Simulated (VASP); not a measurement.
YHf2Ge3:

```
Y Hf Ge
1.0
     6.26244    0.00000    0.00000
    -3.13122    5.42343    0.00000
     0.00000    0.00000    3.43038
Y Hf Ge
1 2 3
Cartesian
  0.0000 0.0000 0.0000
  0.0000 3.6156 0.0000
  3.1312 1.8078 0.0000
  3.1312 0.0000 1.7152
  1.5656 2.7117 1.7152
  -1.5656 2.7117 1.7152
```

The cell was generated, and may not be a known phase.

* Program: VASP 6.6.1
* Task: relaxation of cell and atoms
* Functional: PBE
* Potentials or basis: VASP PAW PBE potentials, release 64 (Y_sv, Hf_pv, Ge_d)
* Cutoff: 600 eV
* k mesh: 3 × 3 × 6
* Occupations: gaussian, width 0.1 eV
* Spin: no spin polarisation

At the start: pressure 24.5 GPa; volume 19.42 Å³/atom.

Task: Where does the relaxation end?

Result: Over 15 steps the energy falls by 429.2 meV/atom and the volume is 21.21 Å³/atom (+9.2 %); space group P6/mmm (No. 191, to 0.1 Å) before and after.

The path:
| step | energy change (eV) | largest force (eV/Å) | pressure (GPa) | volume (Å³) |
| --- | --- | --- | --- | --- |
| 1 | 0.0000 | 0.0000 | 24.50 | 116.51 |
| 2 | -0.2451 | 0.0000 | -13.13 | 173.21 |
| 3 | -1.9440 | 0.0000 | -2.05 | 141.88 |
| 4 | -1.9462 | 0.0000 | -1.61 | 141.17 |
| 5 | -1.9462 | 0.0000 | -1.26 | 140.65 |
| 6 | -2.1270 | 0.0000 | -1.05 | 137.92 |
| 7 | -2.4250 | 0.0000 | 1.33 | 128.87 |
| 8 | -2.4728 | 0.0000 | 3.57 | 124.23 |
| 9 | -2.0627 | 0.0000 | 11.62 | 114.32 |
| 10 | -2.4795 | 0.0000 | 4.49 | 122.72 |
| 11 | -2.5679 | 0.0000 | 1.16 | 125.58 |
| 12 | -2.5683 | 0.0000 | 0.96 | 125.78 |
| 13 | -2.5683 | 0.0000 | 0.90 | 125.84 |
| 14 | -2.5733 | 0.0000 | 0.47 | 126.51 |
| 15 | -2.5752 | 0.0000 | 0.01 | 127.25 |

Final structure:
```
Y Hf Ge
1.0
     5.72444    0.00000    0.00000
    -2.86222    4.95751    0.00000
     0.00000    0.00000    4.48410
Y Hf Ge
1 2 3
Direct
  0.00000 0.00000 0.00000
  0.33333 0.66667 0.00000
  0.66667 0.33333 0.00000
  0.50000 0.00000 0.50000
  0.50000 0.50000 0.50000
  0.00000 0.50000 0.50000
```

Caveat: the k points lie up to 0.42 Å⁻¹ apart in the final cell, too coarse for converged energies and pressures of a metal; a cell axis changed by over 15 % at a fixed basis, so the end point is rough; an odd number of electrons without spin polarisation forces a metal; a magnetic or distorted state may lie lower.

The PBE cell relaxation behind this (6 atoms in its input) took 32 min (wall time) on one MPI rank of Intel Xeon 8259CL. Command: `mpirun -np 1 vasp_std > vasp.out`. The host was shared with other jobs, which can slow a run.
